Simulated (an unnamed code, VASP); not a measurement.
One calculation of CsRe3, two programs

```
Cs Re
1.0
     4.86345    0.00000    0.00000
     0.00000    4.86345    0.00000
     0.00000    0.00000    3.01297
Cs Re
1 3
Cartesian
  0.0000 0.0000 0.0000
  0.0000 2.4317 1.5065
  2.4317 0.0000 1.5065
  2.4317 2.4317 0.0000
```

Alike in both runs: task relaxation of cell and atoms; functional PBE; k mesh 4 × 4 × 6; occupations gaussian, width 0.1 eV; no spin polarisation.

|  | VASP | unnamed code |
| --- | --- | --- |
| version | VASP 6.6.1 | unnamed code |
| potentials or method | VASP PAW PBE potentials, release 64 (Cs_sv, Re) | scalar-relativistic, plane waves, PAW |
| plane-wave cutoff (eV) | 600 | 420 |
| valence electrons in the cell | 30 | 54 |

```tsv
	VASP	unnamed code	unnamed code less VASP
gap on the k mesh at the Fermi level, each at its own relaxed structure (eV)	none	none	-
relaxed volume (Å³/atom)	18.05	17.82	-0.226
relaxed length of the cell vector where the two differ most in proportion (Å)	2.966	2.949	-0.0174
```

A gap of «none» marks a metal or a gap that the smearing closes. VASP's potentials hold 30 valence electrons a cell and the unnamed code's 54, so a difference there can come from the potentials and not from the codes.

Spin-orbit coupling is off throughout.

Time and hardware:

|  | VASP | unnamed code |
| --- | --- | --- |
| wall time | not given | 9.9 s |
| run on | 1 core | 1 thread |
| processor | Intel Xeon 8259CL | Intel Xeon 6975P-C (Granite Rapids) |
| launch command | `mpirun -np 1 vasp_std > vasp.out` | `dft run input.yaml --threads 1 --pin off --max-ram 2560MiB --backend cpu --events-out ev --progress --plain --runs-dir out` |

Each run was timed once on a host shared with other jobs, which can slow it. The unnamed code's time covers its whole relaxation, of 5 steps. The unnamed code was a development build. These times show the scale of the cost.
